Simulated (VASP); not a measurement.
# Al3Pd (P1) in VASP: notebook

Runs on Al3Pd. Level: LDA. Tasks: single point.

Everything below comes from runs of VASP 6.6.1. Logs are shortened: lines on timing, memory, paths and dates and some standing lists are left out, and cuts for length are marked.

## (1) The cell of the first run

The typed cell holds 4 atoms: a = 3.966 Å, b = 3.972 Å, c = 3.940 Å, α = 88.78°, β = 89.75°, γ = 88.49°.

## (2) Single point, LDA

File INCAR:

```
PREC = Accurate ; ENCUT = 500
EDIFF = 1E-6 ; ISMEAR = 0
SIGMA = 0.1 ; LREAL = F
LASPH = T ; NELM = 120
ALGO = Normal ; ISIF = 2
LWAVE = F ; LCHARG = F
GGA = CA ; NBANDS = 18
GGA_COMPAT = F
```

File KPOINTS:

```
Automatic mesh
0
Gamma
  4 4 4
```

File POSCAR:

```
Al3Pd
1.0
    3.9652868674      0.0521065559      0.0082036273
    0.0521065559      3.9712367509      0.0420097838
    0.0082036273      0.0420097838      3.9396442716
Al Pd
3 1
Direct
    0.9968100000      0.5036100000      0.5028000000
    0.4978100000      0.0023000000      0.4989200000
    0.5072700000      0.5037800000      0.9974700000
    0.9951400000      0.9967900000      0.9961300000
```

Potentials or basis: VASP PAW LDA potentials, release 64 (Al, Pd).

Started as:

```console
cat potpaw_LDA.64/Al/POTCAR potpaw_LDA.64/Pd/POTCAR > POTCAR
mpirun -np 1 vasp_std > vasp.out
```

OUTCAR:

```text
PREC = Accurate
   ENCUT = 500
   EDIFF = 1E-6
   ISMEAR = 0
   LREAL = F
   LASPH = T
   NELM = 120
   ISIF = 2
   GGA = CA

 ion  position               nearest neighbor table
   1  0.997  0.504  0.503-   3 2.74   2 2.76   4 2.77   4 2.77   2 2.78   3 2.79   4 2.79   3 2.82
                             3 2.83   2 2.84   2 2.84   4 2.87
   2  0.498  0.002  0.499-   3 2.76   1 2.76   1 2.78   3 2.78   4 2.79   4 2.79   4 2.79   4 2.82
                             3 2.83   3 2.83   1 2.84   1 2.84
   3  0.507  0.504  0.997-   1 2.74   4 2.76   2 2.76   2 2.78   4 2.78   1 2.79   4 2.79   1 2.82
                             2 2.83   2 2.83   1 2.83   4 2.90
   4  0.995  0.997  0.996-   3 2.76   1 2.77   1 2.77   3 2.78   2 2.79   1 2.79   3 2.79   2 2.79
                             2 2.79   2 2.82   1 2.87   3 2.90

  LATTYP: Found a triclinic cell.
 ALAT       =     3.9398767885
 B/A-ratio  =     1.4047764239
 C/A-ratio  =     1.7350218130
 COS(alpha) =     0.0024919480
 COS(beta)  =     0.5862280632
 COS(gamma) =     0.6965968200

  Lattice vectors:

 A1 = (  -0.0082036273,  -0.0420097838,  -3.9396442716)
 A2 = (   0.0439029286,   3.9292269671,  -3.8976344878)
 A3 = (   3.9049766842,  -3.9611399788,  -3.9734504281)

Analysis of symmetry for initial positions (statically):
=====================================================================
 Subroutine PRICEL returns:
 Original cell was already a primitive cell.

 Routine SETGRP: Setting up the symmetry group for a
 triclinic supercell.

 Subroutine GETGRP returns: Found  1 space group operations
 (whereof  1 operations were pure point group operations)
 out of a pool of  2 trial point group operations.

The static configuration has the point symmetry C_1 .

Analysis of symmetry for dynamics (positions and initial velocities):
=====================================================================
 Subroutine PRICEL returns:
 Original cell was already a primitive cell.

 Routine SETGRP: Setting up the symmetry group for a
 triclinic supercell.

 Subroutine GETGRP returns: Found  1 space group operations
 (whereof  1 operations were pure point group operations)
 out of a pool of  2 trial point group operations.

The dynamic configuration has the point symmetry C_1 .

 Subroutine INISYM returns: Found  1 space group operations
 (whereof  1 operations are pure point group operations),
 and found     1 'primitive' translations

----------------------------------------------------------------------------------------

                                     Primitive cell

  volume of cell :      62.0200

  direct lattice vectors                    reciprocal lattice vectors
     3.965286867  0.052106556  0.008203627     0.252232999 -0.003304363 -0.000489996
     0.052106556  3.971236751  0.042009784    -0.003304363  0.251882420 -0.002679028
     0.008203627  0.042009784  3.939644272    -0.000489996 -0.002679028  0.253859612

  length of vectors
     3.965637696  3.971800756  3.939876788     0.252255118  0.251918339  0.253874220

  position of ions in fractional coordinates (direct lattice)
     0.996810000  0.503610000  0.502800000
     0.497810000  0.002300000  0.498920000
     0.507270000  0.503780000  0.997470000
     0.995140000  0.996790000  0.996130000

  ion indices of the primitive-cell ions
   primitive index   ion index
                 1           1
                 2           2
                 3           3
                 4           4

----------------------------------------------------------------------------------------

 KPOINTS: Automatic mesh

Automatic generation of k-mesh.
 Grid dimensions read from file:
 generate k-points for:    4    4    4

 Generating k-lattice:

  Cartesian coordinates                     Fractional coordinates (reciprocal lattice)
     0.063058250 -0.000826091 -0.000122499     0.250000000 -0.000000000 -0.000000000
    -0.000826091  0.062970605 -0.000669757     0.000000000  0.250000000  0.000000000
    -0.000122499 -0.000669757  0.063464903    -0.000000000  0.000000000  0.250000000

  Length of vectors
     0.063063780  0.062979585  0.063468555

  Shift w.r.t. Gamma in fractional coordinates (k-lattice)
     0.000000000  0.000000000  0.000000000

 Subroutine IBZKPT returns following result:
 ===========================================

 Found     36 irreducible k-points:

 Following reciprocal coordinates:
            Coordinates               Weight
  0.000000  0.000000  0.000000      1.000000
  0.250000  0.000000  0.000000      2.000000
  0.500000  0.000000  0.000000      1.000000
  0.000000  0.250000 -0.000000      2.000000
  0.250000  0.250000  0.000000      2.000000
  0.500000  0.250000 -0.000000      2.000000
[... 16 lines left out ...]
 -0.000000 -0.250000  0.250000      2.000000
  0.250000 -0.250000  0.250000      2.000000
 [... further k-points ...]
   k-points           NKPTS =     36   k-points in BZ     NKDIM =     36   number of bands    NBANDS=     18
   number of dos      NEDOS =    301   number of ions     NIONS =      4
   total plane-waves  NPLWV =  27000
   dimension x,y,z NGX =    30 NGY =   30 NGZ =   30
   dimension x,y,z NGXF=    60 NGYF=   60 NGZF=   60
   ions per type =               3   1
   NGX,Y,Z   is equivalent  to a cutoff of  12.58, 12.56, 12.66 a.u.
   NGXF,Y,Z  is equivalent  to a cutoff of  25.15, 25.11, 25.32 a.u.
 SYSTEM =  unknown system
   PREC   = accura    normal or accurate (medium, high low for compatibility)
   ISTART =      0    job   : 0-new  1-cont  2-samecut
   ICHARG =      2    charge: 1-file 2-atom 10-const
   ISPIN  =      1    spin polarized calculation?
   LNONCOLLINEAR =      F non collinear calculations
   LSORBIT =      F    spin-orbit coupling
   LASPH  =      T    aspherical Exc in radial PAW
   ENCUT  =  500.0 eV  36.75 Ry    6.06 a.u.   7.23  7.24  7.18*2*pi/ulx,y,z
   NELM   =    120;   NELMIN=  2; NELMDL= -5     # of ELM steps
   EDIFF  = 0.1E-05   stopping-criterion for ELM
   LREAL  =      F    real-space projection
[... 7 lines left out ...]
   TEBEG  =    0.0;   TEEND  =   0.0 temperature during run
   PSTRESS=    0.0 pullay stress
   NELECT =      19.0000    total number of electrons
   NUPDOWN=      -1.0000    fix difference up-down
   EMIN   =  10.00;   EMAX   =-10.00  energy-range for DOS
   EFERMI =   0.00;   METHOD = LEGACY
   ISMEAR =     0;   SIGMA  =   0.10  broadening in eV -4-tet -1-fermi 0-gaus
   EFERMI_NEDOS =   21; number of points for ismear=-14 and -15
   IALGO  =     38    algorithm
   IMIX   =      4    mixing-type and parameters
     AMIX     =   0.40;   BMIX     =  1.00
     AMIX_MAG =   1.60;   BMIX_MAG =  1.00
  volume/ion in A,a.u.               =      15.51       104.63
  Fermi-wavevector in a.u.,A,eV,Ry     =   1.103609  2.085519 16.571267  1.217954
  Thomas-Fermi vector in A             =   2.240070
   LORBIT       =      0    0 simple, 1 ext, 2 COOP (PROOUT), +10 PAW based schemes
   GGA     = CA    functional components
   LHFCALC =     F    Hartree Fock is set to
   AEXX    =    0.0000 exact exchange contribution
   IVDW    =     0    specifies the selected vdW correction
   LEPSILON=     F    determine dielectric tensor
   LRPA    =     F    only Hartree local field effects (RPA)
 non-spin polarized calculation
 Gauss-broadening in eV      SIGMA  =   0.10
  energy-cutoff  :      500.00
  volume of cell :       62.02
 maximum number of plane-waves:      1592
 NGX is ok and might be reduce to    30
   NGX = 15   NGY = 15   NGZ = 15

 number of electron      19.0000002 magnetization

 Free energy of the ion-electron system (eV)
  ---------------------------------------------------
  ext. energy  EPLUGINS =         0.00000000
  ---------------------------------------------------
  free energy    TOTEN  =       -20.50141906 eV

  energy without entropy =      -20.49553103  energy(sigma->0) =      -20.49847505

 E-fermi :   9.3873     XC(G=0): -11.2214

 val. band max:        9.3815691812   @ k =   0.5000   0.0000   0.0000
 cond. band min:       9.3936725936   @ k =   0.0000   0.5000  -0.0000
 fundamental gap:      0.0121034125
 Fermi energy:         9.3872805831

 k-point     1 :       0.0000    0.0000    0.0000
  band No.  band energies     occupation
      1      -2.0046      2.00000
      2       3.9664      2.00000
      3       4.0000      2.00000
      4       5.3251      2.00000
      5       5.3326      2.00000
      6       5.3509      2.00000
[... 10 lines left out ...]
     17      16.6042      0.00000
     18      16.7745      0.00000

 k-point     2 :       0.2500    0.0000    0.0000
  band No.  band energies     occupation
      1      -1.4051      2.00000
      2       2.8666      2.00000
      3       4.1632      2.00000
      4       4.8319      2.00000
      5       4.8580      2.00000
      6       5.3744      2.00000
[... 10 lines left out ...]
     17      15.9763      0.00000
     18      16.5418      0.00000

 k-point     3 :       0.5000    0.0000    0.0000
  band No.  band energies     occupation
      1       0.0860      2.00000
      2       0.6265      2.00000
      3       4.3578      2.00000
      4       4.5306      2.00000
      5       4.5621      2.00000
      6       5.4129      2.00000
[... 10 lines left out ...]
     17      17.5735      0.00000
     18      17.9716      0.00000

 k-point     4 :       0.0000    0.2500   -0.0000
  band No.  band energies     occupation
      1      -1.4065      2.00000
      2       2.8555      2.00000
      3       4.1685      2.00000
      4       4.8386      2.00000
      5       4.8568      2.00000
      6       5.3788      2.00000
[... 375 lines left out ...]
      4       4.5372      2.00000
      5       4.5989      2.00000
      6       4.7775      2.00000
[... 10 lines left out ...]
     17      17.7906      0.00000
     18      18.5525      0.00000

 k-point    23 :      -0.0000   -0.2500    0.2500
  band No.  band energies     occupation
      1      -0.7938      2.00000
      2       3.1765      2.00000
      3       3.2488      2.00000
      4       4.5611      2.00000
      5       4.8520      2.00000
      6       5.0756      2.00000
[... 10 lines left out ...]
     17      15.1560      0.00000
     18      17.2023      0.00000

 k-point    24 :       0.2500   -0.2500    0.2500
  band No.  band energies     occupation
      1      -0.2108      2.00000
      2       3.3450      2.00000
      3       3.4929      2.00000
      4       3.8674      2.00000
      5       4.7308      2.00000
      6       4.7380      2.00000
[... 10 lines left out ...]
     17      15.9619      0.00000
     18      18.0759      0.00000

 [... further k-points ...]

------------------------ aborting loop because EDIFF is reached ----------------------------------------

  FORCE on cell =-STRESS in cart. coord.  units (eV):
  Direction    XX          YY          ZZ          XY          YZ          ZX
  --------------------------------------------------------------------------------------
  -------------------------------------------------------------------------------------
  Total       -2.1235077     -1.9906120     -2.1872691     -0.0172045     -0.2990523     -0.0111562
  in kB      -54.8570592    -51.4239347    -56.5042238     -0.4444480     -7.7254858     -0.2882018
  external PRESSURE =     -54.2617392 kB  Pullay stress =       0.0000000 kB

 VOLUME and BASIS-vectors are now :
 -----------------------------------------------------------------------------
  energy-cutoff  :      500.00
  volume of cell :       62.02
      direct lattice vectors                 reciprocal lattice vectors
     3.965286867  0.052106556  0.008203627     0.252232999 -0.003304363 -0.000489996
     0.052106556  3.971236751  0.042009784    -0.003304363  0.251882420 -0.002679028
     0.008203627  0.042009784  3.939644272    -0.000489996 -0.002679028  0.253859612

 POSITION                                       TOTAL-FORCE (eV/Angst)
 -----------------------------------------------------------------------------------
      3.98300      2.07302      2.01019         0.162900     -0.036267     -0.089334
      1.97817      0.05603      1.96975        -0.032802      0.055135     -0.034558
      2.04590      2.06897      3.95500        -0.164215     -0.028954      0.099138
      4.00613      4.05219      3.97444         0.034117      0.010086      0.024754
 -----------------------------------------------------------------------------------
    total drift:                                0.000157      0.000064      0.000178

  FREE ENERGIE OF THE ION-ELECTRON SYSTEM (eV)
  ---------------------------------------------------
  free  energy   TOTEN  =       -20.5014190623 eV

  energy  without entropy=      -20.4955310328  energy(sigma->0) =      -20.49847505
```

It took 22 s on 1 thread of Intel Xeon 8481C, shared host; peak memory 0.17 GiB.

What came out:

```
Free energy            : -20.5014 eV
Pressure               : -5.4 GPa
Largest force          : 0.194 eV/Å
Band gap on the k mesh : zero (an odd number of electrons rules out a gap without spin polarisation)
```

Forces in eV/Å, atoms in the order of the input:
```
Al   0.163 -0.036 -0.089
Al  -0.033  0.055 -0.035
Al  -0.164 -0.029  0.099
Pd   0.034  0.010  0.025
```

Stress tensor (GPa, compression positive):
```
-5.49 -0.04 -0.03
-0.04 -5.14 -0.77
-0.03 -0.77 -5.65
```

Levels at points of the mesh, in eV from the Fermi level:
```csv
k point,band 7,band 8,band 9,band 10,band 11,band 12
"(0.00, 0.00, 0.00)",-2.77,-2.66,-2.59,-0.31,1.26,1.34
"(0.50, 0.00, 0.00)",-3.52,-0.01,0.18,0.57,0.62,0.86
"(0.00, 0.50, 0.00)",-3.53,0.01,0.14,0.58,0.69,0.78
"(0.50, 0.50, 0.00)",-3.56,-3.20,-2.89,0.75,3.00,3.30
"(0.00, 0.00, 0.50)",-3.48,0.03,0.12,0.56,0.59,0.81
"(0.50, 0.00, 0.50)",-3.54,-3.17,-2.89,0.66,2.94,3.08
"(0.00, 0.50, 0.50)",-3.55,-3.18,-2.89,0.68,2.90,3.18
"(0.50, 0.50, 0.50)",-3.94,-3.54,-3.51,-1.71,-1.19,-1.07
```

Caveat: the k points lie up to 0.40 Å⁻¹ apart, too coarse for converged energies and pressures of a metal.

(Continued in part 2 of 2.)
